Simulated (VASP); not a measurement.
# TlOH in VASP: single point with PBE

Aim: the single point of TlOH with PBE.

All numbers are computed with VASP 6.6.1; they aren't measurements. Logs are shortened: lines on timing, memory, paths and dates and some standing lists are left out, and cuts for length are marked.

## 1. The cell of the first run

The cell holds a molecule in a box, 3 atoms: a = 9.730 Å, b = 9.000 Å, c = 11.740 Å, α = 90.00°, β = 90.00°, γ = 90.00°.

## 2. Single point, PBE

The input, INCAR:

```
  ALGO = Normal
  EDIFF = 1E-6
  ENCUT = 1000
  GGA = PE
  GGA_COMPAT = False
  ISIF = 2
  ISMEAR = 0
  LASPH = True
  LCHARG = False
  LREAL = False
  LWAVE = False
  NBANDS = 17
  NELM = 120
  NELMDL = -8
  PREC = Accurate
  SIGMA = 0.01
```

The input, KPOINTS:

```
k-points
0
Gamma
  1 1 1
```

The input, POSCAR:

```
TlHO
1.0
    9.7300000000      0.0000000000      0.0000000000
    0.0000000000      9.0000000000      0.0000000000
    0.0000000000      0.0000000000     11.7400000000
Tl O H
1 1 1
Direct
    0.4971120200      0.5000000000      0.3833049400
    0.4624871500      0.5000000000      0.5628458300
    0.5371212700      0.5000000000      0.6168543400
```

Potentials or basis: VASP PAW PBE potentials, release 64 (Tl_d, O_h, H_h).

Launch:

```sh
$ cat potpaw_PBE.64/Tl_d/POTCAR potpaw_PBE.64/O_h/POTCAR potpaw_PBE.64/H_h/POTCAR > POTCAR
$ mpirun -np 1 vasp_gam > vasp.out
```

OUTCAR:

```text
EDIFF = 1E-6
   ENCUT = 1000
   GGA = PE
   ISIF = 2
   ISMEAR = 0
   LASPH = True
   LREAL = False
   NELM = 120
   NELMDL = -8
   PREC = Accurate

 ion  position               nearest neighbor table
   1  0.497  0.500  0.383-   2 2.13
   2  0.462  0.500  0.563-   3 0.96   1 2.13
   3  0.537  0.500  0.617-   2 0.96

  LATTYP: Found a simple orthorhombic cell.
 ALAT       =     9.0000000000
 B/A-ratio  =     1.0811111111
 C/A-ratio  =     1.3044444444

  Lattice vectors:

 A1 = (   0.0000000000,  -9.0000000000,   0.0000000000)
 A2 = (   9.7300000000,   0.0000000000,   0.0000000000)
 A3 = (   0.0000000000,   0.0000000000,  11.7400000000)

Analysis of symmetry for initial positions (statically):
=====================================================================
 Subroutine PRICEL returns:
 Original cell was already a primitive cell.

 Routine SETGRP: Setting up the symmetry group for a
 simple orthorhombic supercell.

 Subroutine GETGRP returns: Found  2 space group operations
 (whereof  2 operations were pure point group operations)
 out of a pool of  8 trial point group operations.

The static configuration has the point symmetry C_1h.

Analysis of symmetry for dynamics (positions and initial velocities):
=====================================================================
 Subroutine PRICEL returns:
 Original cell was already a primitive cell.

 Routine SETGRP: Setting up the symmetry group for a
 simple orthorhombic supercell.

 Subroutine GETGRP returns: Found  2 space group operations
 (whereof  2 operations were pure point group operations)
 out of a pool of  8 trial point group operations.

The dynamic configuration has the point symmetry C_1h.

 Subroutine INISYM returns: Found  2 space group operations
 (whereof  2 operations are pure point group operations),
 and found     1 'primitive' translations

----------------------------------------------------------------------------------------

                                     Primitive cell

  volume of cell :    1028.0718

  direct lattice vectors                    reciprocal lattice vectors
     9.730000000  0.000000000  0.000000000     0.102774923  0.000000000  0.000000000
     0.000000000  9.000000000  0.000000000     0.000000000  0.111111111  0.000000000
     0.000000000  0.000000000 11.740000000     0.000000000  0.000000000  0.085178876

  length of vectors
     9.730000000  9.000000000 11.740000000     0.102774923  0.111111111  0.085178876

  position of ions in fractional coordinates (direct lattice)
     0.497112020  0.500000000  0.383304940
     0.462487150  0.500000000  0.562845830
     0.537121270  0.500000000  0.616854340

  ion indices of the primitive-cell ions
   primitive index   ion index
                 1           1
                 2           2
                 3           3

----------------------------------------------------------------------------------------

 KPOINTS: k-points

Automatic generation of k-mesh.
 Grid dimensions read from file:
 generate k-points for:    1    1    1

 Generating k-lattice:

  Cartesian coordinates                     Fractional coordinates (reciprocal lattice)
     0.102774923  0.000000000  0.000000000     1.000000000  0.000000000  0.000000000
     0.000000000  0.111111111  0.000000000     0.000000000  1.000000000  0.000000000
     0.000000000  0.000000000  0.085178876     0.000000000  0.000000000  1.000000000

  Length of vectors
     0.102774923  0.111111111  0.085178876

  Shift w.r.t. Gamma in fractional coordinates (k-lattice)
     0.000000000  0.000000000  0.000000000

 Subroutine IBZKPT returns following result:
 ===========================================

 Found      1 irreducible k-points:

 Following reciprocal coordinates:
            Coordinates               Weight
  0.000000  0.000000  0.000000      1.000000
   k-points           NKPTS =      1   k-points in BZ     NKDIM =      1   number of bands    NBANDS=     17
   number of dos      NEDOS =    301   number of ions     NIONS =      3
   total plane-waves  NPLWV = ******
   dimension x,y,z NGX =   100 NGY =   96 NGZ =  126
   dimension x,y,z NGXF=   200 NGYF=  192 NGZF=  252
   ions per type =               1   1   1
   NGX,Y,Z   is equivalent  to a cutoff of  17.09, 17.73, 17.84 a.u.
   NGXF,Y,Z  is equivalent  to a cutoff of  34.17, 35.47, 35.68 a.u.
 SYSTEM =  unknown system
   PREC   = accura    normal or accurate (medium, high low for compatibility)
   ISTART =      0    job   : 0-new  1-cont  2-samecut
   ICHARG =      2    charge: 1-file 2-atom 10-const
   ISPIN  =      1    spin polarized calculation?
   LNONCOLLINEAR =      F non collinear calculations
   LSORBIT =      F    spin-orbit coupling
   LASPH  =      T    aspherical Exc in radial PAW
   ENCUT  = 1000.0 eV  73.50 Ry    8.57 a.u.  25.09 23.21 30.27*2*pi/ulx,y,z
   NELM   =    120;   NELMIN=  2; NELMDL= -8     # of ELM steps
   EDIFF  = 0.1E-05   stopping-criterion for ELM
   LREAL  =      F    real-space projection
[... 7 lines left out ...]
   TEBEG  =    0.0;   TEEND  =   0.0 temperature during run
   PSTRESS=    0.0 pullay stress
   NELECT =      20.0000    total number of electrons
   NUPDOWN=      -1.0000    fix difference up-down
   EMIN   =  10.00;   EMAX   =-10.00  energy-range for DOS
   EFERMI =   0.00;   METHOD = LEGACY
   ISMEAR =     0;   SIGMA  =   0.01  broadening in eV -4-tet -1-fermi 0-gaus
   EFERMI_NEDOS =   21; number of points for ismear=-14 and -15
   IALGO  =     38    algorithm
   IMIX   =      4    mixing-type and parameters
     AMIX     =   0.40;   BMIX     =  1.00
     AMIX_MAG =   1.60;   BMIX_MAG =  1.00
  volume/ion in A,a.u.               =     342.69      2312.59
  Fermi-wavevector in a.u.,A,eV,Ry     =   0.440295  0.832037  2.637620  0.193860
  Thomas-Fermi vector in A             =   1.414900
   LORBIT       =      0    0 simple, 1 ext, 2 COOP (PROOUT), +10 PAW based schemes
   GGA     = PE    functional components
   LHFCALC =     F    Hartree Fock is set to
   AEXX    =    0.0000 exact exchange contribution
   IVDW    =     0    specifies the selected vdW correction
   LEPSILON=     F    determine dielectric tensor
   LRPA    =     F    only Hartree local field effects (RPA)
 non-spin polarized calculation
 Gauss-broadening in eV      SIGMA  =   0.01
  energy-cutoff  :     1000.00
  volume of cell :     1028.07
 maximum number of plane-waves:     36895
   NGX = 51   NGY = 47   NGZ = 61

 number of electron      20.0000000 magnetization

 Free energy of the ion-electron system (eV)
  ---------------------------------------------------
  ext. energy  EPLUGINS =         0.00000000
  ---------------------------------------------------
  free energy    TOTEN  =       -12.06405251 eV

  energy without entropy =      -12.06405251  energy(sigma->0) =      -12.06405251

 E-fermi :  -5.2060     XC(G=0):  -1.1100

 val. band max:       -5.2575990260   @ k =   0.0000   0.0000   0.0000
 cond. band min:      -1.6640221440   @ k =   0.0000   0.0000   0.0000
 fundamental gap:      3.5935768821
 Fermi energy:        -5.2059609829

 k-point     1 :       0.0000    0.0000    0.0000
  band No.  band energies     occupation
      1     -22.1513      2.00000
      2     -15.0925      2.00000
      3     -15.0916      2.00000
      4     -14.9225      2.00000
      5     -14.8273      2.00000
      6     -14.8061      2.00000
      7     -10.3255      2.00000
      8      -7.9348      2.00000
      9      -5.4552      2.00000
     10      -5.2576      2.00000
     11      -1.6640      0.00000
     12      -1.4779      0.00000
     13      -0.2843      0.00000
     14      -0.1278      0.00000
     15       0.8453      0.00000
     16       1.1837      0.00000
     17       1.5650      0.00000

------------------------ aborting loop because EDIFF is reached ----------------------------------------

  FORCE on cell =-STRESS in cart. coord.  units (eV):
  Direction    XX          YY          ZZ          XY          YZ          ZX
  --------------------------------------------------------------------------------------
  -------------------------------------------------------------------------------------
  Total        0.1733462      0.0054356      0.8526475      0.0000000      0.0000000      0.0139788
  in kB        0.2701478      0.0084711      1.3287909      0.0000000      0.0000000      0.0217850
  external PRESSURE =       0.5358033 kB  Pullay stress =       0.0000000 kB

 VOLUME and BASIS-vectors are now :
 -----------------------------------------------------------------------------
  energy-cutoff  :     1000.00
  volume of cell :     1028.07
      direct lattice vectors                 reciprocal lattice vectors
     9.730000000  0.000000000  0.000000000     0.102774923  0.000000000  0.000000000
     0.000000000  9.000000000  0.000000000     0.000000000  0.111111111  0.000000000
     0.000000000  0.000000000 11.740000000     0.000000000  0.000000000  0.085178876

 POSITION                                       TOTAL-FORCE (eV/Angst)
 -----------------------------------------------------------------------------------
      4.83690      4.50000      4.50000         0.063684      0.000000     -0.362447
      4.50000      4.50000      6.60781        -0.299081      0.000000      0.160334
      5.22619      4.50000      7.24187         0.235397      0.000000      0.202113
 -----------------------------------------------------------------------------------
    total drift:                                0.000233      0.000000     -0.000320

  FREE ENERGIE OF THE ION-ELECTRON SYSTEM (eV)
  ---------------------------------------------------
  free  energy   TOTEN  =       -12.0640525105 eV

  energy  without entropy=      -12.0640525105  energy(sigma->0) =      -12.06405251
```

Run time: 7.6 min. Hardware: 1 thread of AMD EPYC, shared host; peak memory 1.7 GiB.

What came out:

| Item | Value |
| --- | --- |
| Free energy | -12.0641 eV |
| Largest force | 0.368 eV/Å |
| Gap between the frontier levels | 3.59 eV |

Forces on the atoms (eV/Å):
```
Tl   0.064  0.000 -0.362
O   -0.299  0.000  0.160
H    0.235  0.000  0.202
```

Caveat: spin-orbit coupling is left out, which moves the levels of the heavy elements.
